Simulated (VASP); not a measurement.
# MnAs (F-43m) in VASP: relaxation of cell and atoms with PBE+U

Aim: the relaxation of cell and atoms of MnAs with PBE+U.

All numbers are computed with VASP 6.6.1; they aren't measurements. Logs are shortened: lines on timing, memory, paths and dates and some standing lists are left out, and cuts for length are marked.

## (1) The cell of the first run

It takes space group F-43m (No. 216, cubic). Conventional cell: a = 5.710 Å, b = 5.710 Å, c = 5.710 Å, α = 90.00°, β = 90.00°, γ = 90.00°. Mn (site symmetry -43m) has 4 As at 2.47 Å within 3.3 Å. Within 3.3 Å of As (site symmetry -43m) lie 4 Mn at 2.47 Å.

## (2) Relaxation of cell and atoms, PBE+U, collinear spin, ferromagnetic start

INCAR

```
PREC = Accurate ; ENCUT = 500
EDIFF = 1E-7 ; ISMEAR = -1
SIGMA = 0.1 ; LREAL = False
LASPH = True ; NELM = 200
ALGO = Normal ; ISIF = 3
LWAVE = False ; LCHARG = False
ISPIN = 2 ; MAGMOM = 4 0
LORBIT = 11 ; LMAXMIX = 4
LDAU = True ; LDAUTYPE = 2
LDAUL = 2 -1 ; LDAUU = 3.9 0
LDAUJ = 0 0 ; LDAUPRINT = 1
GGA = PE ; IBRION = 2
NSW = 35 ; EDIFFG = -0.01
GGA_COMPAT = False ; NELMIN = 4
```

KPOINTS

```
regular mesh
0
Gamma
  7 7 7
```

POSCAR

```
MnAs
1.0
    0.0000000000      2.8550000000      2.8550000000
    2.8550000000      0.0000000000      2.8550000000
    2.8550000000      2.8550000000      0.0000000000
Mn As
1 1
Direct
    0.0000000000      0.0000000000      0.0000000000
    0.2500000000      0.2500000000      0.2500000000
```

Potentials or basis: VASP PAW PBE potentials, release 64 (Mn_pv, As).

Run with:

```console
$ cat potpaw_PBE.64/Mn_pv/POTCAR potpaw_PBE.64/As/POTCAR > POTCAR
$ mpirun -np 1 vasp_std > vasp.out
```

OUTCAR:

```text
PREC = Accurate
   ENCUT = 500
   EDIFF = 1E-7
   ISMEAR = -1
   LREAL = False
   LASPH = True
   NELM = 200
   ISIF = 3
   ISPIN = 2
   LORBIT = 11
   GGA = PE
   IBRION = 2
   NSW = 35
   EDIFFG = -0.01
   NELMIN = 4

 ion  position               nearest neighbor table
   1  0.000  0.000  0.000-   2 2.47   2 2.47   2 2.47   2 2.47
   2  0.250  0.250  0.250-   1 2.47   1 2.47   1 2.47   1 2.47

  LATTYP: Found a face centered cubic cell.
 ALAT       =     5.7100000000

  Lattice vectors:

 A1 = (   0.0000000000,   2.8550000000,   2.8550000000)
 A2 = (   2.8550000000,   0.0000000000,   2.8550000000)
 A3 = (   2.8550000000,   2.8550000000,   0.0000000000)

Analysis of symmetry for initial positions (statically):
=====================================================================
 Subroutine PRICEL returns:
 Original cell was already a primitive cell.

 Routine SETGRP: Setting up the symmetry group for a
 face centered cubic supercell.

 Subroutine GETGRP returns: Found 24 space group operations
 (whereof 24 operations were pure point group operations)
 out of a pool of 48 trial point group operations.

The static configuration has the point symmetry T_d .

Analysis of symmetry for dynamics (positions and initial velocities):
=====================================================================
 Subroutine PRICEL returns:
 Original cell was already a primitive cell.

 Routine SETGRP: Setting up the symmetry group for a
 face centered cubic supercell.

 Subroutine GETGRP returns: Found 24 space group operations
 (whereof 24 operations were pure point group operations)
 out of a pool of 48 trial point group operations.

The dynamic configuration has the point symmetry T_d .

Analysis of structural, dynamic, and magnetic symmetry:
=====================================================================
 Subroutine PRICEL returns:
 Original cell was already a primitive cell.

 Routine SETGRP: Setting up the symmetry group for a
 face centered cubic supercell.

 Subroutine GETGRP returns: Found 24 space group operations
 (whereof 24 operations were pure point group operations)
 out of a pool of 48 trial point group operations.

The overall configuration has the point symmetry T_d .

 Subroutine INISYM returns: Found 24 space group operations
 (whereof 24 operations are pure point group operations),
 and found     1 'primitive' translations

----------------------------------------------------------------------------------------

                                     Primitive cell

  volume of cell :      46.5424

  direct lattice vectors                    reciprocal lattice vectors
     0.000000000  2.855000000  2.855000000    -0.175131349  0.175131349  0.175131349
     2.855000000  0.000000000  2.855000000     0.175131349 -0.175131349  0.175131349
     2.855000000  2.855000000  0.000000000     0.175131349  0.175131349 -0.175131349

  length of vectors
     4.037579721  4.037579721  4.037579721     0.303336394  0.303336394  0.303336394

  position of ions in fractional coordinates (direct lattice)
     0.000000000  0.000000000  0.000000000
     0.250000000  0.250000000  0.250000000

  ion indices of the primitive-cell ions
   primitive index   ion index
                 1           1
                 2           2

----------------------------------------------------------------------------------------

 KPOINTS: regular mesh

Automatic generation of k-mesh.
 Grid dimensions read from file:
 generate k-points for:    7    7    7

 Generating k-lattice:

  Cartesian coordinates                     Fractional coordinates (reciprocal lattice)
    -0.025018764  0.025018764  0.025018764     0.142857143  0.000000000  0.000000000
[... 78 lines left out ...]
   LORBIT       =     11    0 simple, 1 ext, 2 COOP (PROOUT), +10 PAW based schemes
 LDA+U is selected, type is set to LDAUTYPE =  2
   angular momentum for each species LDAUL =     2   -1
   U (eV)           for each species LDAUU =   3.9  0.0
   J (eV)           for each species LDAUJ =   0.0  0.0
   GGA     = PE    functional components
   LHFCALC =     F    Hartree Fock is set to
   AEXX    =    0.0000 exact exchange contribution
   IVDW    =     0    specifies the selected vdW correction
   LEPSILON=     F    determine dielectric tensor
   LRPA    =     F    only Hartree local field effects (RPA)
 conjugate gradient relaxation of ions
 spin polarized calculation
  energy-cutoff  :      500.00
  volume of cell :       46.54
 maximum number of plane-waves:      1243
 NGX is ok and might be reduce to    30

--------------------------------------- Ionic step        1  -------------------------------------------

 number of electron      18.0000011 magnetization       4.0000089

 Free energy of the ion-electron system (eV)
  ---------------------------------------------------
  ext. energy  EPLUGINS =         0.00000000
  ---------------------------------------------------
  free energy    TOTEN  =       -11.55079057 eV

  energy without entropy =      -11.52228389  energy(sigma->0) =      -11.53653723

------------------------ aborting loop because EDIFF is reached ----------------------------------------

  FORCE on cell =-STRESS in cart. coord.  units (eV):
  Direction    XX          YY          ZZ          XY          YZ          ZX
  --------------------------------------------------------------------------------------
  -------------------------------------------------------------------------------------
  Total        1.6201903      1.6201903      1.6201903     -0.0000000      0.0000000      0.0000000
  in kB       55.7735491     55.7735491     55.7735491     -0.0000000      0.0000000      0.0000000
  external PRESSURE =      55.7735491 kB  Pullay stress =       0.0000000 kB
[... 53 lines left out ...]
  FREE ENERGIE OF THE ION-ELECTRON SYSTEM (eV)
  ---------------------------------------------------
  free  energy   TOTEN  =       -11.6224363406 eV

  energy  without entropy=      -11.5915838759  energy(sigma->0) =      -11.60701011

atom =   1  type =  1  l = 2

 onsite density matrix

spin component  1

  0.9046  0.0000  0.0000  0.0000 -0.0000
  0.0000  0.9046  0.0000 -0.0000 -0.0000
  0.0000  0.0000  0.9246  0.0000 -0.0000
  0.0000 -0.0000  0.0000  0.9046  0.0000
 -0.0000 -0.0000 -0.0000  0.0000  0.9246

spin component  2

  0.0854  0.0000 -0.0000  0.0000  0.0000
  0.0000  0.0854 -0.0000  0.0000 -0.0000
 -0.0000 -0.0000  0.0237  0.0000  0.0000
  0.0000  0.0000  0.0000  0.0854 -0.0000
  0.0000 -0.0000  0.0000 -0.0000  0.0237

 occupancies and eigenvectors

  o =  0.0237  v =  0.0000  0.0000  0.0000  0.0000  0.0000  0.0000 -0.0000  1.0000 -0.0000 -0.0047      0.0000  0.0000  0.0000  0.0000  0.0000  0.0000  0.0000  0.0000  0.0000  0.0000
  o =  0.0237  v =  0.0000  0.0000  0.0000  0.0000  0.0000  0.0000  0.0000  0.0047  0.0000  1.0000      0.0000  0.0000  0.0000  0.0000  0.0000  0.0000  0.0000  0.0000  0.0000  0.0000
  o =  0.0854  v =  0.0000  0.0000  0.0000  0.0000  0.0000  1.0000  0.0000  0.0000  0.0000  0.0000      0.0000  0.0000  0.0000  0.0000  0.0000  0.0000  0.0000  0.0000  0.0000  0.0000
  o =  0.0854  v =  0.0000  0.0000  0.0000  0.0000  0.0000  0.0000 -0.0479  0.0000  0.9989 -0.0000      0.0000  0.0000  0.0000  0.0000  0.0000  0.0000  0.0000  0.0000  0.0000  0.0000
  o =  0.0854  v =  0.0000  0.0000  0.0000  0.0000  0.0000  0.0000 -0.9989 -0.0000 -0.0479  0.0000      0.0000  0.0000  0.0000  0.0000  0.0000  0.0000  0.0000  0.0000  0.0000  0.0000
  o =  0.9046  v =  1.0000  0.0000  0.0000  0.0000  0.0000  0.0000  0.0000  0.0000  0.0000  0.0000      0.0000  0.0000  0.0000  0.0000  0.0000  0.0000  0.0000  0.0000  0.0000  0.0000
  o =  0.9046  v =  0.0000  0.8763  0.0000  0.4817  0.0000  0.0000  0.0000  0.0000  0.0000  0.0000      0.0000  0.0000  0.0000  0.0000  0.0000  0.0000  0.0000  0.0000  0.0000  0.0000
  o =  0.9046  v =  0.0000  0.4817  0.0000 -0.8763  0.0000  0.0000  0.0000  0.0000  0.0000  0.0000      0.0000  0.0000  0.0000  0.0000  0.0000  0.0000  0.0000  0.0000  0.0000  0.0000
  o =  0.9246  v =  0.0000  0.0000 -0.0470 -0.0000 -0.9989  0.0000  0.0000  0.0000  0.0000  0.0000      0.0000  0.0000  0.0000  0.0000  0.0000  0.0000  0.0000  0.0000  0.0000  0.0000
  o =  0.9246  v =  0.0000  0.0000 -0.9989  0.0000  0.0470  0.0000  0.0000  0.0000  0.0000  0.0000      0.0000  0.0000  0.0000  0.0000  0.0000  0.0000  0.0000  0.0000  0.0000  0.0000

--------------------------------------- Ionic step        3  -------------------------------------------

 number of electron      17.9999990 magnetization       4.0000560

 Free energy of the ion-electron system (eV)
  ---------------------------------------------------
  ext. energy  EPLUGINS =         0.00000000
  ---------------------------------------------------
  free energy    TOTEN  =       -11.62528078 eV

  energy without entropy =      -11.59499435  energy(sigma->0) =      -11.61013756

 E-fermi :   2.7500     XC(G=0):  -9.0273

 val. band max:        2.7304256023   @ k =  -0.4286   0.2857   0.0000
 cond. band min:       2.7898264883   @ k =  -0.4286   0.2857   0.1429
 fundamental gap:      0.0594008860
 Fermi energy:         2.7500311873

 spin component 1

 k-point     1 :       0.0000    0.0000    0.0000
  band No.  band energies     occupation
      1     -47.7908      1.00000
      2     -47.7908      1.00000
      3     -47.7908      1.00000
      4      -7.9098      1.00000
      5      -2.1246      1.00000
      6      -2.1246      1.00000
      7      -2.1246      1.00000
      8      -1.6609      1.00000
      9      -1.6609      1.00000
     10       4.7798      0.00000
     11       4.7798      0.00000
     12       4.7798      0.00000
[... 330 lines left out ...]
      1     -47.7919      1.00000
      2     -47.7915      1.00000
      3     -47.7912      1.00000
      4      -6.8096      1.00000
      5      -2.0898      1.00000
      6      -1.8163      1.00000
      7      -1.6772      1.00000
      8      -1.5994      1.00000
      9      -0.9920      1.00000
     10      -0.1835      1.00000
     11       1.0917      1.00000
     12       2.0923      0.99861
     13       7.9880      0.00000
     14       9.7113      0.00000
     15      10.6265      0.00000
 Fermi energy:         2.7500311873

 spin component 2

 k-point     1 :       0.0000    0.0000    0.0000
  band No.  band energies     occupation
      1     -43.1831      1.00000
      2     -43.1831      1.00000
      3     -43.1831      1.00000
      4      -8.1861      1.00000
      5       1.7547      0.99995
      6       1.7547      0.99995
      7       1.7547      0.99995
      8       5.4838      0.00000
      9       5.4838      0.00000
     10       5.9758      0.00000
     11       7.6908      0.00000
     12       7.6908      0.00000
[... 372 lines left out ...]
  FREE ENERGIE OF THE ION-ELECTRON SYSTEM (eV)
  ---------------------------------------------------
  free  energy   TOTEN  =       -11.6252807765 eV

  energy  without entropy=      -11.5949943464  energy(sigma->0) =      -11.61013756

 reached required accuracy - stopping structural energy minimisation

 total charge

# of ion       s       p       d       tot
------------------------------------------
    1        0.314   6.198   4.849  11.361
    2        1.231   1.549   0.019   2.799
--------------------------------------------------
tot          1.545   7.747   4.868  14.160

 magnetization (x)

# of ion       s       p       d       tot
------------------------------------------
    1        0.060   0.023   4.251   4.333
    2       -0.004  -0.352   0.010  -0.346
--------------------------------------------------
tot          0.056  -0.329   4.261   3.987
```

It took 2.2 min on 1 thread of Intel Xeon 8481C, shared host; peak memory 0.2 GiB.

What came out:

```yaml
Free_energy: -11.6253 eV
Relaxed_volume: 25.59 Å³/atom
Relaxed_cell: a = 4.168 Å, b = 4.168 Å, c = 4.168 Å, α = 60.00°, β = 60.00°, γ = 60.00°
Space_group_after_relaxing_to_0.1_Å: F-43m (No. 216)
Energy_gained_by_relaxing: 37.2 meV/atom
Ionic_steps: 3
Pressure_after_relaxing: 0.0 GPa
Band_gap_on_the_k_mesh: zero (filled and empty bands overlap)
Net_moment: 4.00 μB per cell
Site_moments: Mn +4.33; As -0.35 μB
Valence_electrons_inside_the_program's_atomic_spheres: Mn 11.36; As 2.80
```

Step by step:
| step | energy change (eV) | largest force (eV/Å) | pressure (GPa) | volume (Å³) |
| --- | --- | --- | --- | --- |
| 1 | 0.0000 | 0.0000 | 5.58 | 46.54 |
| 2 | -0.0716 | 0.0000 | -0.89 | 52.22 |
| 3 | -0.0745 | 0.0000 | 0.02 | 51.18 |

Final structure:
```
CELL_PARAMETERS angstrom
0.00000 2.94691 2.94691
2.94691 0.00000 2.94691
2.94691 2.94691 0.00000
ATOMIC_POSITIONS crystal
Mn 0.00000 0.00000 0.00000
As 0.25000 0.25000 0.25000
```

Eigenvalues of the final occupation matrices:
```
    site  spin  trace               eigenvalues
site 1 d     1   4.56  0.90 0.90 0.90 0.92 0.92
site 1 d     2   0.30  0.02 0.02 0.09 0.09 0.09
```

Caveat: a cell with one magnetic atom can't hold antiferromagnetic order, which such compounds often take; the U is typed as a test and isn't derived for this compound.

The gap in the log of VASP goes by the Fermi energy; the results here count the filled bands.